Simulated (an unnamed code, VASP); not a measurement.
## Two plane-wave programs on BaGaSiCl

```
Ba Ga Si Cl
1.0
     0.00000    2.92683    6.69097
     2.93156    0.00000    6.69097
     2.93156    2.92683    0.00000
Ba Ga Si Cl
1 1 1 1
Direct
  0.25000 0.25000 0.25000
  0.00000 0.00000 0.00000
  0.50000 0.50000 0.50000
  0.75000 0.75000 0.75000
```

Alike in both runs: functional PBE; k mesh 3 × 3 × 3; occupations gaussian, width 0.15 eV; no spin polarisation.

The unnamed code relaxed the structure, and its values are those at the end. VASP's run is a single point on that final structure, the one shown.

|  | VASP | unnamed code |
| --- | --- | --- |
| version | VASP 6.6.1 | unnamed code |
| potentials or method | VASP PAW PBE potentials, release 64 (Ba_sv, Ga_d, Si, Cl) | scalar-relativistic, plane waves, PAW |
| plane-wave cutoff (eV) | 500 | 420 |
| valence electrons in the cell | 34 | 34 |

VASP gave:

| Item | Value |
| --- | --- |
| gap on the k mesh at the Fermi level (eV) | none |
| pressure (GPa) | 0.9 |

Question: What did the unnamed code give for the same quantities?

Answer: gap on the k mesh at the Fermi level (eV): none; pressure (GPa): 0.4.

A gap of «none» marks a metal or a gap that the smearing closes. With one functional, cell and mesh, what is left measures potentials, basis and numerics.

The k mesh is coarse, so the values compare programs but aren't converged. Neither program's run includes spin-orbit coupling.

Time and hardware:

- unnamed code: 115 s of wall time on 1 thread of an Arm Neoverse N1, started by `dft run input.yaml --threads 1 --pin off --max-ram 2560MiB --backend cpu --events-out ev --progress --plain --runs-dir out`.

Each run was timed once on a shared host, so it is rough. The unnamed code's time covers its whole relaxation, of 16 steps. The unnamed code was a development build. These times show the scale of the cost.
